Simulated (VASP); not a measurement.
A run of VASP 6.6.1 is set up as follows.

The input INCAR:

```
PREC     = Accurate       # precision mode
ENCUT    = 500            # plane-wave cutoff, eV
EDIFF    = 1E-7           # SCF threshold, eV
ISMEAR   = 1              # smearing method
SIGMA    = 0.1            # smearing width, eV
LREAL    = False          # projectors in reciprocal space
LASPH    = True           # aspherical terms in the spheres
NELM     = 120            # most SCF steps
ALGO     = Normal         # electronic algorithm
ISIF     = 3              # what is computed and relaxed
LWAVE    = False          # write WAVECAR
LCHARG   = False          # write CHGCAR
GGA      = PS             # functional
IBRION   = 2              # ionic algorithm
NSW      = 60             # ionic steps
EDIFFG   = -0.03          # ionic threshold
GGA_COMPAT= False        
NELMIN   = 4
```

KPOINTS

```
regular mesh
0
Gamma
  8 8 9
```

POSCAR

```
AlSn
1.0
    4.1981056200      0.0000000000      0.0000000000
   -2.0990528100      3.6356661147      0.0000000000
    0.0000000000      0.0000000000      3.3068470000
Al Sn
1 1
Direct
    0.0000000000      0.0000000000      0.0000000000
    0.3333333333      0.6666666667      0.5000000000
```

Potentials or basis: VASP PAW PBE potentials, release 64 (Al, Sn_d).

Run with:

```console
$ cat potpaw_PBE.64/Al/POTCAR potpaw_PBE.64/Sn_d/POTCAR > POTCAR
$ mpirun -np 1 vasp_std > vasp.out
```

Problem. Predict the relaxed cell.

Solution. a = 4.188 Å, b = 4.188 Å, c = 3.197 Å, α = 90.00°, β = 90.00°, γ = 120.00°.

Problem. Predict the space group after relaxing (to 0.1 Å).

Solution. P-6m2 (No. 187).

Problem. Estimate the relaxed volume.

Solution. 24.28 Å³/atom.

Final structure:
```
CELL_PARAMETERS angstrom
4.18825 0.00000 0.00000
-2.09412 3.62713 0.00000
0.00000 0.00000 3.19672
ATOMIC_POSITIONS crystal
Al 0.00000 0.00000 0.00000
Sn 0.33333 0.66667 0.50000
```

Caveat: the PAW data sets were made with another functional, which shifts forces and pressure a little.

The PBEsol cell relaxation behind this (2 atoms in its input) took 67 s of wall time on one MPI rank of Intel Xeon (Emerald Rapids). The host was shared with other jobs, which can slow a run.
